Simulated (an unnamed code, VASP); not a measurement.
ZnBr2: VASP beside the unnamed code

```
CELL_PARAMETERS angstrom
0.00000 3.34598 3.34598
3.34598 0.00000 3.34598
3.34598 3.34598 0.00000
ATOMIC_POSITIONS crystal
Zn 0.00000 0.00000 0.00000
Br 0.25000 0.25000 0.25000
Br 0.75000 0.75000 0.75000
```

Alike in both runs: task single point; functional PBE-based screened hybrid with 5 % exact exchange with a share of 0.05 of exact exchange and HFSCREEN = 0.3; k mesh 4 × 4 × 4; occupations fermi-dirac, width 0.02 eV; no spin polarisation.

|  | VASP | unnamed code |
| --- | --- | --- |
| version | VASP 6.6.1 | unnamed code |
| potentials or method | VASP PAW PBE potentials, release 64 (Zn, Br) | plane waves |
| plane-wave cutoff (eV) | 400 | 420 |
| valence electrons in the cell | 26 | 26 |

|  | VASP | unnamed code | unnamed code less VASP |
| --- | --- | --- | --- |
| pressure (GPa) | 1.0 | 1.2 | +0.17 |

VASP's potentials were made for PBE, not for PBE-based screened hybrid with 5 % exact exchange. The unnamed code's warnings: filled band counts differ across k points, stress exchange threshold loose, stress scf threshold loose.

The k mesh is coarse, so the values compare programs but aren't converged.

Time and hardware:

- unnamed code: 11 s of wall time on 4 threads of an Arm Neoverse N1, started by `dft run input.yaml --threads 4 --pin off --max-ram 3686MiB --backend cpu --events-out ev --progress --plain --runs-dir out`.

Each time is that of a single run on a host shared with other jobs, which can slow it. A run may also have computed things that aren't shown. The unnamed code was a development build. These times show the scale of the cost.
